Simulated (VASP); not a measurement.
# HgTe (Cmcm) in VASP: a series of runs

HgTe is run at these levels: PBE; tasks: single point.

Everything below comes from runs of VASP 6.6.1. Logs are shortened: lines on timing, memory, paths and dates and some standing lists are left out, and cuts for length are marked.

## 1. The cell of the first run

The structure is orthorhombic, space group Cmcm (No. 63). Conventional cell: a = 6.014 Å, b = 7.052 Å, c = 5.720 Å, α = 90.00°, β = 90.00°, γ = 90.00°. Hg (site symmetry m2m) has 6 Te at 2.95 to 3.96 Å and 2 Hg at 3.71 Å within 4.0 Å. Within 4.0 Å of Te (site symmetry m2m) lie 6 Hg at 2.95 to 3.96 Å.

## 2. Single point, PBE

Input file INCAR:

```
SYSTEM = HgTe
ALGO     = Fast           ! electronic algorithm
EDIFF    = 1E-6           ! SCF threshold, eV
ENCUT    = 520            ! plane-wave cutoff, eV
GGA      = PE             ! functional
ISIF     = 2              ! what is computed and relaxed
ISMEAR   = 0              ! smearing method
LASPH    = .TRUE.         ! aspherical terms in the spheres
LCHARG   = .FALSE.        ! write CHGCAR
LREAL    = .FALSE.        ! projectors in reciprocal space
LWAVE    = .FALSE.        ! write WAVECAR
NBANDS   = 26             ! bands
NELM     = 100            ! most SCF steps
PREC     = Accurate       ! precision mode
SIGMA    = 0.15           ! smearing width, eV
```

Input file KPOINTS:

```
k-points
0
G
  12 12 10
  0 0 0
```

Input file POSCAR:

```
HgTe
1.0
    3.0070707121     -3.5260430012      0.0000000000
    3.0070707121      3.5260430012      0.0000000000
    0.0000000000      0.0000000000      5.7203614245
Hg Te
2 2
Direct
    0.3319444959      0.6680555041      0.7500000000
    0.6680555041      0.3319444959      0.2500000000
    0.7707545029      0.2292454971      0.7500000000
    0.2292454971      0.7707545029      0.2500000000
```

Potentials or basis: VASP PAW PBE potentials, release 64 (Hg, Te).

On the command line:

```sh
> cat potpaw_PBE.64/Hg/POTCAR potpaw_PBE.64/Te/POTCAR > POTCAR
> mpirun -np 1 vasp_std > vasp.out
```

OUTCAR:

```text
SYSTEM = HgTe
   EDIFF = 1E-6
   ENCUT = 520
   GGA = PE
   ISIF = 2
   ISMEAR = 0
   LASPH = .TRUE.
   LREAL = .FALSE.
   NELM = 100
   PREC = Accurate

 ion  position               nearest neighbor table
   1  0.332  0.668  0.750-   4 2.95   4 2.95   3 3.04   3 3.04   3 3.09   2 3.71   2 3.71
   2  0.668  0.332  0.250-   3 2.95   3 2.95   4 3.04   4 3.04   4 3.09   1 3.71   1 3.71
   3  0.771  0.229  0.750-   2 2.95   2 2.95   1 3.04   1 3.04   1 3.09
   4  0.229  0.771  0.250-   1 2.95   1 2.95   2 3.04   2 3.04   2 3.09

  LATTYP: Found a base centered orthorhombic cell.
 ALAT       =     6.0141414242
 B/A-ratio  =     1.1725839991
 C/A-ratio  =     0.9511517972

  Lattice vectors:

 A1 = (   3.0070707121,  -3.5260430012,   0.0000000000)
 A2 = (   3.0070707121,   3.5260430012,   0.0000000000)
 A3 = (   0.0000000000,   0.0000000000,   5.7203614245)

Analysis of symmetry for initial positions (statically):
=====================================================================
 Subroutine PRICEL returns:
 Original cell was already a primitive cell.

 Routine SETGRP: Setting up the symmetry group for a
 base centered orthorhombic supercell.

 Subroutine GETGRP returns: Found  8 space group operations
 (whereof  4 operations were pure point group operations)
 out of a pool of  8 trial point group operations.

The static configuration has the point symmetry C_2h.
 The point group associated with its full space group is D_2h.

Analysis of symmetry for dynamics (positions and initial velocities):
=====================================================================
 Subroutine PRICEL returns:
 Original cell was already a primitive cell.

 Routine SETGRP: Setting up the symmetry group for a
 base centered orthorhombic supercell.

 Subroutine GETGRP returns: Found  8 space group operations
 (whereof  4 operations were pure point group operations)
 out of a pool of  8 trial point group operations.

The dynamic configuration has the point symmetry C_2h.
 The point group associated with its full space group is D_2h.

 Subroutine INISYM returns: Found  8 space group operations
 (whereof  4 operations are pure point group operations),
 and found     1 'primitive' translations

----------------------------------------------------------------------------------------

                                     Primitive cell

  volume of cell :     121.3067

  direct lattice vectors                    reciprocal lattice vectors
     3.007070712 -3.526043001  0.000000000     0.166274773 -0.141802014  0.000000000
     3.007070712  3.526043001  0.000000000     0.166274773  0.141802014  0.000000000
     0.000000000  0.000000000  5.720361425     0.000000000  0.000000000  0.174814129

  length of vectors
     4.634161576  4.634161576  5.720361425     0.218529429  0.218529429  0.174814129

  position of ions in fractional coordinates (direct lattice)
     0.331944496  0.668055504  0.750000000
     0.668055504  0.331944496  0.250000000
     0.770754503  0.229245497  0.750000000
     0.229245497  0.770754503  0.250000000

  ion indices of the primitive-cell ions
   primitive index   ion index
                 1           1
                 2           2
                 3           3
                 4           4

----------------------------------------------------------------------------------------

 KPOINTS: k-points

Automatic generation of k-mesh.
 Grid dimensions read from file:
 generate k-points for:   12   12   10

 Generating k-lattice:

  Cartesian coordinates                     Fractional coordinates (reciprocal lattice)
     0.013856231 -0.011816835  0.000000000     0.083333333  0.000000000  0.000000000
     0.013856231  0.011816835  0.000000000     0.000000000  0.083333333  0.000000000
     0.000000000  0.000000000  0.017481413     0.000000000  0.000000000  0.100000000

  Length of vectors
     0.018210786  0.018210786  0.017481413

  Shift w.r.t. Gamma in fractional coordinates (k-lattice)
     0.000000000  0.000000000  0.000000000

 Subroutine IBZKPT returns following result:
 ===========================================

 Found    258 irreducible k-points:

 Following reciprocal coordinates:
            Coordinates               Weight
  0.000000  0.000000  0.000000      1.000000
  0.083333 -0.000000  0.000000      4.000000
  0.166667 -0.000000  0.000000      4.000000
  0.250000 -0.000000  0.000000      4.000000
  0.333333  0.000000  0.000000      4.000000
  0.416667 -0.000000  0.000000      4.000000
[... 16 lines left out ...]
  0.500000  0.166667  0.000000      4.000000
 -0.416667  0.166667  0.000000      4.000000
 [... further k-points ...]
   k-points           NKPTS =    258   k-points in BZ     NKDIM =    258   number of bands    NBANDS=     26
   number of dos      NEDOS =    301   number of ions     NIONS =      4
   total plane-waves  NPLWV =  62208
   dimension x,y,z NGX =    36 NGY =   36 NGZ =   48
   dimension x,y,z NGXF=    72 NGYF=   72 NGZF=   96
   ions per type =               2   2
   NGX,Y,Z   is equivalent  to a cutoff of  12.91, 12.91, 13.95 a.u.
   NGXF,Y,Z  is equivalent  to a cutoff of  25.83, 25.83, 27.90 a.u.
 SYSTEM =  HgTe
   PREC   = accura    normal or accurate (medium, high low for compatibility)
   ISTART =      0    job   : 0-new  1-cont  2-samecut
   ICHARG =      2    charge: 1-file 2-atom 10-const
   ISPIN  =      1    spin polarized calculation?
   LNONCOLLINEAR =      F non collinear calculations
   LSORBIT =      F    spin-orbit coupling
   LASPH  =      T    aspherical Exc in radial PAW
   ENCUT  =  520.0 eV  38.22 Ry    6.18 a.u.   8.62  8.62 10.64*2*pi/ulx,y,z
   NELM   =    100;   NELMIN=  2; NELMDL= -5     # of ELM steps
   EDIFF  = 0.1E-05   stopping-criterion for ELM
   LREAL  =      F    real-space projection
   EDIFFG = 0.1E-04   stopping-criterion for IOM
   NSW    =      0    number of steps for IOM
   IBRION =     -1    ionic relax: 0-MD 1-quasi-New 2-CG
   NFREE  =      0    steps in history (QN), initial steepest desc. (CG)
   ISIF   =      2    stress and relaxation
   ISYM   =      2    0-nonsym 1-usesym 2-fastsym
   POTIM  = 0.5000    time-step for ionic-motion
   TEBEG  =    0.0;   TEEND  =   0.0 temperature during run
   PSTRESS=    0.0 pullay stress
   NELECT =      36.0000    total number of electrons
   NUPDOWN=      -1.0000    fix difference up-down
   EMIN   =  10.00;   EMAX   =-10.00  energy-range for DOS
   EFERMI =   0.00;   METHOD = LEGACY
   ISMEAR =     0;   SIGMA  =   0.15  broadening in eV -4-tet -1-fermi 0-gaus
   EFERMI_NEDOS =   21; number of points for ismear=-14 and -15
   IALGO  =     68    algorithm
   IMIX   =      4    mixing-type and parameters
     AMIX     =   0.40;   BMIX     =  1.00
     AMIX_MAG =   1.60;   BMIX_MAG =  1.00
  volume/ion in A,a.u.               =      30.33       204.65
  Fermi-wavevector in a.u.,A,eV,Ry     =   1.091979  2.063540 16.223819  1.192417
  Thomas-Fermi vector in A             =   2.228235
   LORBIT       =      0    0 simple, 1 ext, 2 COOP (PROOUT), +10 PAW based schemes
   GGA     = PE    functional components
   LHFCALC =     F    Hartree Fock is set to
   AEXX    =    0.0000 exact exchange contribution
   IVDW    =     0    specifies the selected vdW correction
   LEPSILON=     F    determine dielectric tensor
   LRPA    =     F    only Hartree local field effects (RPA)
 non-spin polarized calculation
 RMM-DIIS sequential band-by-band and
 Gauss-broadening in eV      SIGMA  =   0.15
  energy-cutoff  :      520.00
  volume of cell :      121.31
 maximum number of plane-waves:      3287
   NGX = 17   NGY = 17   NGZ = 21

 number of electron      36.0000004 magnetization

 Free energy of the ion-electron system (eV)
  ---------------------------------------------------
  ext. energy  EPLUGINS =         0.00000000
  ---------------------------------------------------
  free energy    TOTEN  =        -6.62581303 eV

  energy without entropy =       -6.60652363  energy(sigma->0) =       -6.61616833

 E-fermi :   3.7503     XC(G=0):  -9.5109

 val. band max:        3.7478083687   @ k =  -0.4167   0.0833   0.3000
 cond. band min:       3.7588529580   @ k =   0.3333   0.1667   0.3000
 fundamental gap:      0.0110445893
 Fermi energy:         3.7503264706

 k-point     1 :       0.0000    0.0000    0.0000
  band No.  band energies     occupation
      1      -8.0532      2.00000
      2      -6.9762      2.00000
      3      -3.0390      2.00000
      4      -2.9700      2.00000
      5      -2.8940      2.00000
      6      -2.8583      2.00000
[... 18 lines left out ...]
     25      10.7242      0.00000
     26      11.2487      0.00000

 k-point     2 :       0.0833   -0.0000    0.0000
  band No.  band energies     occupation
      1      -8.0228      2.00000
      2      -6.9735      2.00000
      3      -3.0523      2.00000
      4      -2.9725      2.00000
      5      -2.9221      2.00000
      6      -2.8647      2.00000
[... 18 lines left out ...]
     25      10.7283      0.00000
     26      11.4210      0.00000

 k-point     3 :       0.1667   -0.0000    0.0000
  band No.  band energies     occupation
      1      -7.9343      2.00000
      2      -6.9702      2.00000
      3      -3.0864      2.00000
      4      -2.9790      2.00000
      5      -2.9650      2.00000
      6      -2.8840      2.00000
[... 18 lines left out ...]
     25      10.8196      0.00000
     26      11.1120      0.00000

 k-point     4 :       0.2500   -0.0000    0.0000
  band No.  band energies     occupation
      1      -7.7955      2.00000
      2      -6.9801      2.00000
      3      -3.1285      2.00000
      4      -3.0070      2.00000
      5      -2.9878      2.00000
      6      -2.9133      2.00000
[... 18 lines left out ...]
     25      10.5792      0.00000
     26      10.9521      0.00000
[... 496 lines left out ...]
      1      -7.2877      2.00000
      2      -7.1950      2.00000
      3      -3.1380      2.00000
      4      -3.0686      2.00000
      5      -3.0405      2.00000
      6      -2.9267      2.00000
[... 18 lines left out ...]
     25      10.2223      0.00000
     26      10.7582      0.00000

 k-point    23 :       0.5000    0.1667    0.0000
  band No.  band energies     occupation
      1      -7.3443      2.00000
      2      -7.1547      2.00000
      3      -3.1110      2.00000
      4      -3.0273      2.00000
      5      -3.0010      2.00000
      6      -2.9423      2.00000
[... 18 lines left out ...]
     25      10.3674      0.00000
     26      10.9729      0.00000

 k-point    24 :      -0.4167    0.1667    0.0000
  band No.  band energies     occupation
      1      -7.5095      2.00000
      2      -7.0622      2.00000
      3      -3.1015      2.00000
      4      -3.0016      2.00000
      5      -2.9513      2.00000
      6      -2.9512      2.00000
[... 18 lines left out ...]
     25      10.1072      0.00000
     26      11.1431      0.00000

 [... further k-points ...]

------------------------ aborting loop because EDIFF is reached ----------------------------------------

  FORCE on cell =-STRESS in cart. coord.  units (eV):
  Direction    XX          YY          ZZ          XY          YZ          ZX
  --------------------------------------------------------------------------------------
  -------------------------------------------------------------------------------------
  Total       -0.4083356      0.0492090      1.4528368      0.0000000     -0.0000000      0.0000000
  in kB       -5.3931576      0.6499358     19.1885735      0.0000000     -0.0000000      0.0000000
  external PRESSURE =       4.8151172 kB  Pullay stress =       0.0000000 kB

 VOLUME and BASIS-vectors are now :
 -----------------------------------------------------------------------------
  energy-cutoff  :      520.00
  volume of cell :      121.31
      direct lattice vectors                 reciprocal lattice vectors
     3.007070712 -3.526043001  0.000000000     0.166274773 -0.141802014  0.000000000
     3.007070712  3.526043001  0.000000000     0.166274773  0.141802014  0.000000000
     0.000000000  0.000000000  5.720361425     0.000000000  0.000000000  0.174814129

 POSITION                                       TOTAL-FORCE (eV/Angst)
 -----------------------------------------------------------------------------------
      3.00707      1.18514      4.29027         0.000000     -0.025218      0.000000
      3.00707     -1.18514      1.43009         0.000000      0.025218     -0.000000
      3.00707     -1.90938      4.29027         0.000000     -0.095085      0.000000
      3.00707      1.90938      1.43009         0.000000      0.095085      0.000000
 -----------------------------------------------------------------------------------
    total drift:                                0.000000      0.000000      0.000000

  FREE ENERGIE OF THE ION-ELECTRON SYSTEM (eV)
  ---------------------------------------------------
  free  energy   TOTEN  =        -6.6258130343 eV

  energy  without entropy=       -6.6065236297  energy(sigma->0) =       -6.61616833
```

It took 7.8 min on 1 thread of Oxide Virtual Turin-like, shared host; peak memory 0.73 GiB.

What came out:

```
Free energy            : -6.6258 eV
Pressure               : 0.5 GPa
Largest force          : 0.095 eV/Å
Band gap on the k mesh : zero (bands 18 and 19 overlap by 2.06 eV)
```

Forces in eV/Å, atoms in the order of the input:
```
Hg   0.000 -0.025  0.000
Hg   0.000  0.025  0.000
Te   0.000 -0.095  0.000
Te   0.000  0.095  0.000
```

Caveat: spin-orbit coupling is left out, which moves the levels of the heavy elements.

## 3. Single point, PBE

Input file INCAR:

```
SYSTEM = HgTe
ALGO = Fast ; EDIFF = 1E-7
ENCUT = 520 ; GGA = PE
ISIF = 2 ; ISMEAR = 0
LASPH = .TRUE. ; LCHARG = .FALSE.
LREAL = .FALSE. ; LWAVE = .FALSE.
NBANDS = 26 ; NELM = 80
PREC = Accurate ; SIGMA = 0.15
```

KPOINTS is that of step 2.

Input file POSCAR:

```
HgTe
1.0
    2.9185756319     -3.4222750863      0.0000000000
    2.9185756319      3.4222750863      0.0000000000
    0.0000000000      0.0000000000      6.0725185013
Hg Te
2 2
Direct
    0.3319444959      0.6680555041      0.7500000000
    0.6680555041      0.3319444959      0.2500000000
    0.7707545029      0.2292454971      0.7500000000
    0.2292454971      0.7707545029      0.2500000000
```

Potentials or basis: VASP PAW PBE potentials, release 64 (Hg, Te).

On the command line:

```sh
> cat potpaw_PBE.64/Hg/POTCAR potpaw_PBE.64/Te/POTCAR > POTCAR
> mpirun -np 1 vasp_std > vasp.out
```

OUTCAR:

```text
SYSTEM = HgTe
   EDIFF = 1E-7
   ENCUT = 520
   GGA = PE
   ISIF = 2
   ISMEAR = 0
   LASPH = .TRUE.
   LREAL = .FALSE.
   NELM = 80
   PREC = Accurate

 ion  position               nearest neighbor table
   1  0.332  0.668  0.750-   3 2.95   3 2.95   3 3.00   4 3.12   4 3.12   2 3.81   2 3.81
   2  0.668  0.332  0.250-   4 2.95   4 2.95   4 3.00   3 3.12   3 3.12   1 3.81   1 3.81
   3  0.771  0.229  0.750-   1 2.95   1 2.95   1 3.00   2 3.12   2 3.12
   4  0.229  0.771  0.250-   2 2.95   2 2.95   2 3.00   1 3.12   1 3.12

[... 902 lines left out ...]
  --------------------------------------------------------------------------------------
  -------------------------------------------------------------------------------------
  Total        0.7898495      0.2540970     -0.8995240      0.0000000      0.0000000      0.0000000
  in kB       10.4320637      3.3560262    -11.8806069      0.0000000      0.0000000      0.0000000
  external PRESSURE =       0.6358277 kB  Pullay stress =       0.0000000 kB

 VOLUME and BASIS-vectors are now :
 -----------------------------------------------------------------------------
  energy-cutoff  :      520.00
  volume of cell :      121.31
      direct lattice vectors                 reciprocal lattice vectors
     2.918575632 -3.422275086  0.000000000     0.171316444 -0.146101639  0.000000000
     2.918575632  3.422275086  0.000000000     0.171316444  0.146101639  0.000000000
     0.000000000  0.000000000  6.072518501     0.000000000  0.000000000  0.164676320

 POSITION                                       TOTAL-FORCE (eV/Angst)
 -----------------------------------------------------------------------------------
      2.91858      1.15026      4.55439         0.000000      0.015708     -0.000000
      2.91858     -1.15026      1.51813         0.000000     -0.015708     -0.000000
      2.91858     -1.85319      4.55439         0.000000      0.052321      0.000000
      2.91858      1.85319      1.51813         0.000000     -0.052321      0.000000
 -----------------------------------------------------------------------------------
    total drift:                                0.000000      0.000000      0.000000

  FREE ENERGIE OF THE ION-ELECTRON SYSTEM (eV)
  ---------------------------------------------------
  free  energy   TOTEN  =        -6.6263285439 eV

  energy  without entropy=       -6.6074911353  energy(sigma->0) =       -6.61690984
```

stdout:

```text
POSCAR found type information on POSCAR HgTe
 POSCAR found :  2 types and       4 ions
 scaLAPACK will be used
 LDA part: xc-table for (Slater+PW92), standard interpolation
 POSCAR, INCAR and KPOINTS ok, starting setup
 FFT: planning ... GRIDC
 FFT: planning ... GRID_SOFT
 FFT: planning ... GRID
 WAVECAR not read
 entering main loop
```

It took 8.3 min on 1 thread of Oxide Virtual Turin-like, shared host; peak memory 0.74 GiB.

What came out:

| Item | Value |
| --- | --- |
| Free energy | -6.6263 eV |
| Pressure | 0.1 GPa |
| Largest force | 0.052 eV/Å |
| Band gap on the k mesh | zero (bands 18 and 19 overlap by 1.99 eV) |

Forces in eV/Å, atoms in the order of the input:
```
Hg   0.000  0.016  0.000
Hg   0.000 -0.016  0.000
Te   0.000  0.052  0.000
Te   0.000 -0.052  0.000
```

Caveat: spin-orbit coupling is left out, which moves the levels of the heavy elements.
